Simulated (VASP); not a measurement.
# CmPd3 (P1) in VASP: single point with PBE

Aim: the single point of CmPd3 with PBE.

Program: VASP 6.6.1. These are calculated values, not measurements. Logs are shortened: lines on timing, memory, paths and dates and some standing lists are left out, and cuts for length are marked.

## Step 1: The cell of the first run

The typed cell holds 4 atoms: a = 4.197 Å, b = 4.228 Å, c = 4.196 Å, α = 89.66°, β = 90.29°, γ = 90.70°.

## Step 2: Single point, PBE, collinear spin

Contents of INCAR:

```
ALGO = Normal
EDIFF = 1E-6
ENCUT = 520
GGA = PE
ISIF = 2
ISMEAR = -1
ISPIN = 2
LASPH = T
LCHARG = F
LMAXMIX = 6
LORBIT = 11
LREAL = F
LWAVE = F
MAGMOM = 0.03 0.04 0.04 7.25
NBANDS = 36
NELM = 150
PREC = Accurate
SIGMA = 0.1
```

Contents of KPOINTS:

```
Automatic mesh
0
Gamma
  4 4 4
  0 0.5 0
```

Contents of POSCAR:

```
CmPd3
1.0
    4.1965200000     -0.0257670000     -0.0107370000
   -0.0257670000      4.2280820000      0.0124340000
   -0.0107370000      0.0124340000      4.1959910000
Pd Cm
3 1
Direct
    0.9758310000      0.4873860000      0.4892120000
    0.5682570000      0.9535630000      0.5271620000
    0.5366200000      0.5049860000      0.9879120000
    0.0161960000      0.0013500000      0.0120930000
```

Potentials or basis: VASP PAW PBE potentials, release 64 (Pd, Cm).

Started as:

```console
$ cat potpaw_PBE.64/Pd/POTCAR potpaw_PBE.64/Cm/POTCAR > POTCAR
$ mpirun -np 1 vasp_std > vasp.out
```

OUTCAR:

```text
EDIFF = 1E-6
   ENCUT = 520
   GGA = PE
   ISIF = 2
   ISMEAR = -1
   ISPIN = 2
   LASPH = T
   LORBIT = 11
   LREAL = F
   NELM = 150
   PREC = Accurate

 ion  position               nearest neighbor table
   1  0.976  0.487  0.489-   2 2.63   3 2.79   3 2.80   2 2.82   4 2.88   4 2.95   4 3.00   4 3.10
                             3 3.14   2 3.16   3 3.16   2 3.38
   2  0.568  0.954  0.527-   1 2.63   3 2.70   4 2.77   1 2.82   4 2.88   3 2.96   3 3.04   4 3.10
                             1 3.16   4 3.17   3 3.24   1 3.38
   3  0.537  0.505  0.988-   2 2.70   1 2.79   1 2.80   4 2.89   4 2.95   2 2.96   4 3.03   2 3.04
                             4 3.05   1 3.14   1 3.16   2 3.24
   4  0.016  0.001  0.012-   2 2.77   2 2.88   1 2.88   3 2.89   3 2.95   1 2.95   1 3.00   3 3.03
                             3 3.05   1 3.10   2 3.10   2 3.17

  LATTYP: Found a triclinic cell.
 ALAT       =     4.2281787972
 B/A-ratio  =     1.4002944890
 C/A-ratio  =     0.9923949202
 COS(alpha) =     0.0005873118
 COS(beta)  =     0.0059195316
 COS(gamma) =     0.7054588041

  Lattice vectors:

 A1 = (   0.0257670000,  -4.2280820000,  -0.0124340000)
 A2 = (  -4.1707530000,  -4.2023150000,  -0.0016970000)
 A3 = (   0.0107370000,  -0.0124340000,  -4.1959910000)

Analysis of symmetry for initial positions (statically):
=====================================================================
 Subroutine PRICEL returns:
 Original cell was already a primitive cell.

 Routine SETGRP: Setting up the symmetry group for a
 triclinic supercell.

 Subroutine GETGRP returns: Found  1 space group operations
 (whereof  1 operations were pure point group operations)
 out of a pool of  2 trial point group operations.

The static configuration has the point symmetry C_1 .

Analysis of symmetry for dynamics (positions and initial velocities):
=====================================================================
 Subroutine PRICEL returns:
 Original cell was already a primitive cell.

 Routine SETGRP: Setting up the symmetry group for a
 triclinic supercell.

 Subroutine GETGRP returns: Found  1 space group operations
 (whereof  1 operations were pure point group operations)
 out of a pool of  2 trial point group operations.

The dynamic configuration has the point symmetry C_1 .

Analysis of structural, dynamic, and magnetic symmetry:
=====================================================================
 Subroutine PRICEL returns:
 Original cell was already a primitive cell.

 Routine SETGRP: Setting up the symmetry group for a
 triclinic supercell.
[... 139 lines left out ...]
   LRPA    =     F    only Hartree local field effects (RPA)
 spin polarized calculation
  energy-cutoff  :      520.00
  volume of cell :       74.45
 maximum number of plane-waves:      2017
   NGX = 15   NGY = 15   NGZ = 15

 number of electron      47.9999998 magnetization       0.2502939

 number of electron      47.9999998 magnetization      -0.4552255

 Free energy of the ion-electron system (eV)
  ---------------------------------------------------
  ext. energy  EPLUGINS =         0.00000000
  ---------------------------------------------------
  free energy    TOTEN  =       -32.03326413 eV

  energy without entropy =      -31.76480308  energy(sigma->0) =      -31.89903361

 E-fermi :   9.5185     XC(G=0): -12.3025

 val. band max:        9.5146630309   @ k =   0.2500   0.3750   0.2500
 cond. band min:       9.5246046340   @ k =   0.2500  -0.1250   0.2500
 fundamental gap:      0.0099416031
 Fermi energy:         9.5185449001

 spin component 1

 k-point     1 :       0.0000    0.1250    0.0000
  band No.  band energies     occupation
      1     -39.7796      1.00000
      2     -10.1919      1.00000
      3     -10.1722      1.00000
      4     -10.1213      1.00000
      5       3.3604      1.00000
      6       4.8594      1.00000
[... 925 lines left out ...]
     35      17.8281      0.00000
     36      18.6929      0.00000

 [... further k-points ...]

 spin component 2

 k-point     1 :       0.0000    0.1250    0.0000
  band No.  band energies     occupation
      1     -40.0810      1.00000
      2     -10.4178      1.00000
      3     -10.3652      1.00000
      4     -10.3432      1.00000
      5       3.3535      1.00000
      6       4.8562      1.00000
[... 925 lines left out ...]
     35      17.7942      0.00000
     36      18.6519      0.00000

 [... further k-points ...]

------------------------ aborting loop because EDIFF is reached ----------------------------------------

  FORCE on cell =-STRESS in cart. coord.  units (eV):
  Direction    XX          YY          ZZ          XY          YZ          ZX
  --------------------------------------------------------------------------------------
  -------------------------------------------------------------------------------------
  Total       -1.1688202     -0.1980597     -0.9471289     -0.7721677     -0.4716026     -0.0137570
  in kB      -25.1543954     -4.2624801    -20.3833364    -16.6179640    -10.1494460     -0.2960662
  external PRESSURE =     -16.6000706 kB  Pullay stress =       0.0000000 kB

 VOLUME and BASIS-vectors are now :
 -----------------------------------------------------------------------------
  energy-cutoff  :      520.00
  volume of cell :       74.45
      direct lattice vectors                 reciprocal lattice vectors
     4.196520000 -0.025767000 -0.010737000     0.238303136  0.001450499  0.000605489
    -0.025767000  4.228082000  0.012434000     0.001450499  0.236524751 -0.000697183
    -0.010737000  0.012434000  4.195991000     0.000605489 -0.000697183  0.238326338

 POSITION                                       TOTAL-FORCE (eV/Angst)
 -----------------------------------------------------------------------------------
      4.07728      2.04165      2.04831         1.274419     -0.337711      0.225796
      2.35447      4.02366      2.21772        -1.380388      0.958664     -0.566988
      2.22832      2.13358      4.14579        -0.685721     -0.548733      0.390491
      0.06780      0.00544      0.05059         0.791690     -0.072220     -0.049299
 -----------------------------------------------------------------------------------
    total drift:                                0.000189      0.000148      0.000021

  FREE ENERGIE OF THE ION-ELECTRON SYSTEM (eV)
  ---------------------------------------------------
  free  energy   TOTEN  =       -32.0332641316 eV

  energy  without entropy=      -31.7648030788  energy(sigma->0) =      -31.89903361

 total charge

# of ion       s       p       d       f       tot
--------------------------------------------------
    1        0.490   0.369   8.560   0.000   9.419
    2        0.501   0.376   8.557   0.000   9.434
    3        0.487   0.358   8.551   0.000   9.396
    4        2.223   6.254   0.758   7.149  16.384
--------------------------------------------------
tot          3.701   7.358  26.426   7.149  44.634

 magnetization (x)

# of ion       s       p       d       f       tot
--------------------------------------------------
    1        0.002   0.007   0.021   0.000   0.030
    2        0.003   0.006   0.026   0.000   0.035
    3        0.001   0.006   0.023   0.000   0.030
    4       -0.002   0.008  -0.004  -0.543  -0.540
--------------------------------------------------
tot          0.005   0.027   0.066  -0.543  -0.445
```

OSZICAR:

```text
N       E                     dE             d eps       ncg     rms          rms(c)
DAV:   1     0.393017745225E+03    0.39302E+03   -0.21711E+04  4636   0.166E+03
DAV:   2     0.357345439802E+01   -0.38944E+03   -0.36134E+03  4948   0.387E+02
DAV:   3    -0.504309438377E+02   -0.54004E+02   -0.50165E+02  5124   0.126E+02
DAV:   4    -0.535425788653E+02   -0.31116E+01   -0.30789E+01  6476   0.294E+01
[... 12 lines left out ...]
DAV:  78    -0.320332491640E+02   -0.70112E-05   -0.33922E-05  5048   0.490E-02    0.813E-03
DAV:  79    -0.320332579046E+02   -0.87406E-05   -0.58197E-05  5672   0.640E-02    0.897E-03
DAV:  80    -0.320332664960E+02   -0.85914E-05   -0.63047E-05  6148   0.649E-02    0.893E-03
DAV:  81    -0.320332639151E+02    0.25809E-05   -0.19529E-05  5520   0.360E-02    0.489E-03
DAV:  82    -0.320332641316E+02   -0.21644E-06   -0.59214E-07  2340   0.719E-03
   1 F= -.32033264E+02 E0= -.31899034E+02  d E =-.268461E+00  mag=    -0.4549
```

Wall time 20 min (1 thread of AMD EPYC 7R13 (Zen 3), shared host); peak memory 0.29 GiB.

What came out:

| Quantity | Value |
| --- | --- |
| Free energy | -32.0333 eV |
| Pressure | -1.7 GPa |
| Largest force | 1.774 eV/Å |
| Net moment | -0.46 μB per cell |
| Site moments | Pd +0.03, +0.04 (each value once); Cm -0.54 μB |
| Valence electrons inside the program's atomic spheres | Pd 9.42, 9.43, 9.40; Cm 16.38 |

Forces in eV/Å, atoms in the order of the input:
```
Pd   1.274 -0.338  0.226
Pd  -1.380  0.959 -0.567
Pd  -0.686 -0.549  0.390
Cm   0.792 -0.072 -0.049
```

Caveat: the k points lie up to 0.37 Å⁻¹ apart; the magnetic or orbital state may not be the lowest; a moment this small can come from the mesh or the smearing; spin-orbit coupling is left out, which moves the levels of the heavy elements; forces of over 1 eV/Å act on the atoms, so gaps and moduli don't describe the material at rest.
